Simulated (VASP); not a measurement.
# ZnO (P6_3mc) in VASP: single point with PBE

Aim: the single point of ZnO with PBE.

Everything below comes from runs of VASP 6.6.1. Logs are shortened: lines on timing, memory, paths and dates and some standing lists are left out, and cuts for length are marked.

## 1. The cell of the first run

The structure is hexagonal, space group P6_3mc (No. 186). Conventional cell: a = 3.279 Å, b = 3.279 Å, c = 5.293 Å, α = 90.00°, β = 90.00°, γ = 120.00°. Zn (site symmetry 3m) has 4 O at 2.00 to 2.01 Å within 2.6 Å. Within 2.6 Å of Zn (site symmetry 3m) lie 4 O at 2.00 to 2.01 Å. Within 2.6 Å of O (site symmetry 3m) lie 4 Zn at 2.00 to 2.01 Å. Within 2.6 Å of O (site symmetry 3m) lie 4 Zn at 2.00 to 2.01 Å.

## 2. Single point, PBE

Input file INCAR:

```
SYSTEM = ZnO
PREC = Accurate
ENCUT = 520
EDIFF = 1E-7
ISMEAR = 0
SIGMA = 0.01
LREAL = Auto
LASPH = .TRUE.
NELM = 80
ALGO = Normal
ISIF = 2
LWAVE = .FALSE.
LCHARG = .FALSE.
GGA = PE
NBANDS = 186
```

Input file KPOINTS:

```
Automatic mesh
0
Gamma
  2 2 2
  0.5 0.5 0.5
```

Input file POSCAR:

```
ZnO
1.0
    0.0000000000      5.6800713330     -5.2932332491
    4.9190860697     -2.8400356665     -5.2932332491
   -4.9190860697     -2.8400356665     -5.2932332491
Zn O
18 18
Direct
    0.9442429725      0.2775763058      0.2775763058
    0.2775763058      0.9442429725      0.2775763058
    0.9442429725      0.6109096392      0.9442429725
    0.6109096392      0.6109096392      0.2775763058
    0.2775763058      0.2775763058      0.9442429725
    0.9442429725      0.9442429725      0.6109096392
    0.6109096392      0.9442429725      0.9442429725
    0.2775763058      0.6109096392      0.6109096392
    0.6109096392      0.2775763058      0.6109096392
    0.2220207503      0.2220207503      0.5553540836
    0.5553540836      0.8886874170      0.5553540836
    0.2220207503      0.5553540836      0.2220207503
    0.8886874170      0.5553540836      0.5553540836
    0.5553540836      0.2220207503      0.2220207503
    0.2220207503      0.8886874170      0.8886874170
    0.8886874170      0.8886874170      0.2220207503
    0.5553540836      0.5553540836      0.8886874170
    0.8886874170      0.2220207503      0.8886874170
    0.8178759164      0.1512092497      0.1512092497
    0.1512092497      0.8178759164      0.1512092497
    0.8178759164      0.4845425830      0.8178759164
    0.4845425830      0.4845425830      0.1512092497
    0.1512092497      0.1512092497      0.8178759164
    0.8178759164      0.8178759164      0.4845425830
    0.4845425830      0.8178759164      0.8178759164
    0.1512092497      0.4845425830      0.4845425830
    0.4845425830      0.1512092497      0.4845425830
    0.0956536942      0.0956536942      0.4289870275
    0.4289870275      0.7623203608      0.4289870275
    0.0956536942      0.4289870275      0.0956536942
    0.7623203608      0.4289870275      0.4289870275
    0.4289870275      0.0956536942      0.0956536942
    0.0956536942      0.7623203608      0.7623203608
    0.7623203608      0.7623203608      0.0956536942
    0.4289870275      0.4289870275      0.7623203608
    0.7623203608      0.0956536942      0.7623203608
```

Potentials or basis: VASP PAW PBE potentials, release 64 (Zn, O).

Run with:

```console
> cat potpaw_PBE.64/Zn/POTCAR potpaw_PBE.64/O/POTCAR > POTCAR
> mpirun -np 1 vasp_std > vasp.out
```

OUTCAR:

```text
SYSTEM = ZnO
   PREC = Accurate
   ENCUT = 520
   EDIFF = 1E-7
   ISMEAR = 0
   LREAL = Auto
   LASPH = .TRUE.
   NELM = 80
   ISIF = 2
   GGA = PE

 ion  position               nearest neighbor table
   1  0.944  0.278  0.278-  28 2.00  30 2.00  31 2.00  19 2.01
   2  0.278  0.944  0.278-  28 2.00  32 2.00  29 2.00  20 2.01
   3  0.944  0.611  0.944-  34 2.00  33 2.00  30 2.00  21 2.01
   4  0.611  0.611  0.278-  34 2.00  29 2.00  31 2.00  22 2.01
   5  0.278  0.278  0.944-  30 2.00  32 2.00  35 2.00  23 2.01
   6  0.944  0.944  0.611-  36 2.00  33 2.00  28 2.00  24 2.01
[... 28 lines left out ...]
  35  0.429  0.429  0.762-   9 2.00   8 2.00   5 2.00  17 2.01
  36  0.762  0.096  0.762-   9 2.00   6 2.00   7 2.00  18 2.01

  LATTYP: Found a trigonal (rhomboedric) cell.
 ALAT       =     7.7641180167
 COS(alpha) =     0.1971866563

  Lattice vectors:

 A1 = (   0.0000000000,   5.6800713330,  -5.2932332491)
 A2 = (   4.9190860697,  -2.8400356665,  -5.2932332491)
 A3 = (  -4.9190860697,  -2.8400356665,  -5.2932332491)

Analysis of symmetry for initial positions (statically):
=====================================================================
 Subroutine PRICEL returns following result:

  LATTYP: Found a hexagonal cell.
 ALAT       =     3.2793907133
 C/A-ratio  =     1.6140904548

  Lattice vectors:

 A1 = (  -1.6396953569,  -2.8400356665,  -0.0000000005)
 A2 = (  -1.6396953564,   2.8400356662,   0.0000000000)
 A3 = (   0.0000000005,   0.0000000003,  -5.2932332480)

   9 primitive cells build up your supercell.

 Routine SETGRP: Setting up the symmetry group for a
 trigonal (rhombohedral) supercell.

 Subroutine GETGRP returns: Found  6 space group operations
 (whereof  6 operations were pure point group operations)
 out of a pool of 12 trial point group operations.

The static configuration has the point symmetry C_3v.

Analysis of symmetry for dynamics (positions and initial velocities):
=====================================================================
 Subroutine PRICEL returns following result:

  LATTYP: Found a hexagonal cell.
 ALAT       =     3.2793907133
 C/A-ratio  =     1.6140904548

  Lattice vectors:

 A1 = (  -1.6396953569,  -2.8400356665,  -0.0000000005)
 A2 = (  -1.6396953564,   2.8400356662,   0.0000000000)
 A3 = (   0.0000000005,   0.0000000003,  -5.2932332480)

   9 primitive cells build up your supercell.

 Routine SETGRP: Setting up the symmetry group for a
 trigonal (rhombohedral) supercell.

 Subroutine GETGRP returns: Found  6 space group operations
 (whereof  6 operations were pure point group operations)
 out of a pool of 12 trial point group operations.

The dynamic configuration has the point symmetry C_3v.

 Subroutine INISYM returns: Found  6 space group operations
 (whereof  6 operations are pure point group operations),
 and found     9 'primitive' translations

----------------------------------------------------------------------------------------

                                     Primitive cell

  volume of cell :      49.2990

  direct lattice vectors                    reciprocal lattice vectors
    -1.639695357 -2.840035666 -0.000000001    -0.304934693 -0.176054127 -0.000000000
    -1.639695356  2.840035666  0.000000000    -0.304934693  0.176054127 -0.000000000
     0.000000000  0.000000000 -5.293233248     0.000000000  0.000000000 -0.188920449

  length of vectors
     3.279390713  3.279390713  5.293233248     0.352108254  0.352108254  0.188920449

  position of ions in fractional coordinates (direct lattice)
     0.333333334  0.666666667  0.499395584
     0.666666667  0.333333334  0.999395585
     0.333333334  0.666666667  0.120294416
     0.666666667  0.333333333  0.620294416

  ion indices of the primitive-cell ions
   primitive index   ion index
                 1           1
                 2          18
                 3          19
                 4          28

----------------------------------------------------------------------------------------

 KPOINTS: Automatic mesh

Automatic generation of k-mesh.
 Grid dimensions read from file:
 generate k-points for:    2    2    2

 Generating k-lattice:

  Cartesian coordinates                     Fractional coordinates (reciprocal lattice)
     0.000000000  0.058684709 -0.031486741     0.500000000 -0.000000000 -0.000000000
     0.050822449 -0.029342355 -0.031486741    -0.000000000  0.500000000 -0.000000000
    -0.050822449 -0.029342355 -0.031486741    -0.000000000 -0.000000000  0.500000000

  Length of vectors
     0.066598123  0.066598123  0.066598123

  Shift w.r.t. Gamma in fractional coordinates (k-lattice)
     0.500000000  0.500000000  0.500000000

 Subroutine IBZKPT returns following result:
 ===========================================

 Found      2 irreducible k-points:

 Following reciprocal coordinates:
            Coordinates               Weight
  0.250000  0.250000  0.250000      2.000000
 -0.250000  0.250000  0.250000      6.000000
   k-points           NKPTS =      2   k-points in BZ     NKDIM =      2   number of bands    NBANDS=    186
   number of dos      NEDOS =    301   number of ions     NIONS =     36
   total plane-waves  NPLWV = 216000
   dimension x,y,z NGX =    60 NGY =   60 NGZ =   60
   dimension x,y,z NGXF=   120 NGYF=  120 NGZF=  120
   ions per type =              18  18
   NGX,Y,Z   is equivalent  to a cutoff of  12.85, 12.85, 12.85 a.u.
   NGXF,Y,Z  is equivalent  to a cutoff of  25.69, 25.69, 25.69 a.u.
 SYSTEM =  ZnO
   PREC   = accura    normal or accurate (medium, high low for compatibility)
   ISTART =      0    job   : 0-new  1-cont  2-samecut
   ICHARG =      2    charge: 1-file 2-atom 10-const
   ISPIN  =      1    spin polarized calculation?
   LNONCOLLINEAR =      F non collinear calculations
   LSORBIT =      F    spin-orbit coupling
   LASPH  =      T    aspherical Exc in radial PAW
   ENCUT  =  520.0 eV  38.22 Ry    6.18 a.u.  14.44 14.44 14.44*2*pi/ulx,y,z
   NELM   =     80;   NELMIN=  2; NELMDL= -5     # of ELM steps
   EDIFF  = 0.1E-06   stopping-criterion for ELM
   LREAL  =      T    real-space projection
   EDIFFG = 0.1E-05   stopping-criterion for IOM
   NSW    =      0    number of steps for IOM
   IBRION =     -1    ionic relax: 0-MD 1-quasi-New 2-CG
   NFREE  =      0    steps in history (QN), initial steepest desc. (CG)
   ISIF   =      2    stress and relaxation
   ISYM   =      2    0-nonsym 1-usesym 2-fastsym
   POTIM  = 0.5000    time-step for ionic-motion
   TEBEG  =    0.0;   TEEND  =   0.0 temperature during run
   PSTRESS=    0.0 pullay stress
   NELECT =     324.0000    total number of electrons
   NUPDOWN=      -1.0000    fix difference up-down
   EMIN   =  10.00;   EMAX   =-10.00  energy-range for DOS
   EFERMI =   0.00;   METHOD = LEGACY
   ISMEAR =     0;   SIGMA  =   0.01  broadening in eV -4-tet -1-fermi 0-gaus
   EFERMI_NEDOS =   21; number of points for ismear=-14 and -15
   IALGO  =     38    algorithm
   IMIX   =      4    mixing-type and parameters
     AMIX     =   0.40;   BMIX     =  1.00
     AMIX_MAG =   1.60;   BMIX_MAG =  1.00
  volume/ion in A,a.u.               =      12.32        83.17
  Fermi-wavevector in a.u.,A,eV,Ry     =   1.474222  2.785876 29.569972  2.173332
  Thomas-Fermi vector in A             =   2.589020
   LORBIT       =      0    0 simple, 1 ext, 2 COOP (PROOUT), +10 PAW based schemes
   GGA     = PE    functional components
   LHFCALC =     F    Hartree Fock is set to
   AEXX    =    0.0000 exact exchange contribution
   IVDW    =     0    specifies the selected vdW correction
   LEPSILON=     F    determine dielectric tensor
   LRPA    =     F    only Hartree local field effects (RPA)
 non-spin polarized calculation
 Gauss-broadening in eV      SIGMA  =   0.01
  energy-cutoff  :      520.00
  volume of cell :      443.69
 maximum number of plane-waves:     11981
 NGX is ok and might be reduce to    60
   NGX = 29   NGY = 29   NGZ = 29

 number of electron     323.9999861 magnetization

 Free energy of the ion-electron system (eV)
  ---------------------------------------------------
  ext. energy  EPLUGINS =         0.00000000
  ---------------------------------------------------
  free energy    TOTEN  =      -160.77565300 eV

  energy without entropy =     -160.77565300  energy(sigma->0) =     -160.77565300

 E-fermi :   0.8425     XC(G=0): -10.7260

 val. band max:        0.7876856908   @ k =   0.2500   0.2500   0.2500
 cond. band min:       2.7576352853   @ k =   0.2500   0.2500   0.2500
 fundamental gap:      1.9699495945
 Fermi energy:         0.8425315265

 k-point     1 :       0.2500    0.2500    0.2500
  band No.  band energies     occupation
      1     -16.8300      2.00000
      2     -16.4738      2.00000
      3     -16.4738      2.00000
      4     -16.4738      2.00000
      5     -16.3584      2.00000
      6     -16.3360      2.00000
[... 166 lines left out ...]
    173       6.4804      0.00000
    174       8.0883      0.00000

 k-point     2 :      -0.2500    0.2500    0.2500
  band No.  band energies     occupation
      1     -16.7773      2.00000
      2     -16.5729      2.00000
      3     -16.4984      2.00000
      4     -16.4984      2.00000
      5     -16.4201      2.00000
      6     -16.2900      2.00000
[... 166 lines left out ...]
    173       6.8912      0.00000
    174       7.3006      0.00000
 [bands above 174 left out]

------------------------ aborting loop because EDIFF is reached ----------------------------------------

  FORCE on cell =-STRESS in cart. coord.  units (eV):
  Direction    XX          YY          ZZ          XY          YZ          ZX
  --------------------------------------------------------------------------------------
  -------------------------------------------------------------------------------------
  Total        2.6010880      2.6010880      2.4297341      0.0000000      0.0000000      0.0000000
  in kB        9.3925850      9.3925850      8.7738224      0.0000000      0.0000000      0.0000000
  external PRESSURE =       9.1863308 kB  Pullay stress =       0.0000000 kB

 VOLUME and BASIS-vectors are now :
 -----------------------------------------------------------------------------
  energy-cutoff  :      520.00
  volume of cell :      443.69
      direct lattice vectors                 reciprocal lattice vectors
     0.000000000  5.680071333 -5.293233249     0.000000000  0.117369418 -0.062973483
     4.919086070 -2.840035666 -5.293233249     0.101644898 -0.058684709 -0.062973483
    -4.919086070 -2.840035666 -5.293233249    -0.101644898 -0.058684709 -0.062973483

 POSITION                                       TOTAL-FORCE (eV/Angst)
 -----------------------------------------------------------------------------------
      0.00000      3.78671     -7.93665         0.000000     -0.000000      0.001890
      3.27939     -1.89336     -7.93665         0.000000      0.000000      0.001890
     -1.63970      0.94668    -13.22988         0.000000     -0.000000      0.001890
      1.63970      0.94668     -7.93665         0.000000     -0.000000      0.001890
     -3.27939     -1.89336     -7.93665         0.000000     -0.000000      0.001890
      1.63970      0.94668    -13.22988         0.000000     -0.000000      0.001890
[... 28 lines left out ...]
     -1.63970     -0.94668     -8.57660         0.000000     -0.000000     -0.005312
     -3.27939      1.89336     -8.57660         0.000000      0.000000     -0.005312
 -----------------------------------------------------------------------------------
    total drift:                                0.000006      0.000003      0.063989

  FREE ENERGIE OF THE ION-ELECTRON SYSTEM (eV)
  ---------------------------------------------------
  free  energy   TOTEN  =      -160.7756530017 eV

  energy  without entropy=     -160.7756530017  energy(sigma->0) =     -160.77565300
```

Run time: 13 min. Hardware: 1 thread of AMD EPYC 7R43 (Zen 3), shared host; peak memory 0.48 GiB.

What came out:

```
Free energy            : -160.7757 eV
Pressure               : 0.9 GPa
Largest force          : 0.005 eV/Å
Band gap on the k mesh : 1.97 eV
```

Forces in eV/Å, atoms in the order of the input:
```
Zn   0.000  0.000  0.002
Zn   0.000  0.000  0.002
Zn   0.000  0.000  0.002
Zn   0.000  0.000  0.002
Zn   0.000  0.000  0.002
Zn   0.000  0.000  0.002
Zn   0.000  0.000  0.002
Zn   0.000  0.000  0.002
Zn   0.000  0.000  0.002
Zn   0.000  0.000  0.000
Zn   0.000  0.000  0.000
Zn   0.000  0.000  0.000
Zn   0.000  0.000  0.000
Zn   0.000  0.000  0.000
Zn   0.000  0.000  0.000
Zn   0.000  0.000  0.000
Zn   0.000  0.000  0.000
Zn   0.000  0.000  0.000
O    0.000  0.000  0.003
O    0.000  0.000  0.003
O    0.000  0.000  0.003
O    0.000  0.000  0.003
O    0.000  0.000  0.003
O    0.000  0.000  0.003
O    0.000  0.000  0.003
O    0.000  0.000  0.003
O    0.000  0.000  0.003
O    0.000  0.000 -0.005
O    0.000  0.000 -0.005
O    0.000  0.000 -0.005
O    0.000  0.000 -0.005
O    0.000  0.000 -0.005
O    0.000  0.000 -0.005
O    0.000  0.000 -0.005
O    0.000  0.000 -0.005
O    0.000  0.000 -0.005
```

Levels at points of the mesh, in eV from the valence-band top:
| k point | band 158 | band 159 | band 160 | band 161 | band 162 | band 163 | band 164 | band 165 | band 166 | band 167 |
| --- | --- | --- | --- | --- | --- | --- | --- | --- | --- | --- |
| (0.25, 0.25, 0.25) | -0.49 | -0.49 | -0.49 | 0.00 | 0.00 | 1.97 | 4.29 | 4.29 | 4.29 | 4.70 |

Caveat: a shifted mesh leaves out Γ, where band edges can lie. A k mesh can miss the band edges.
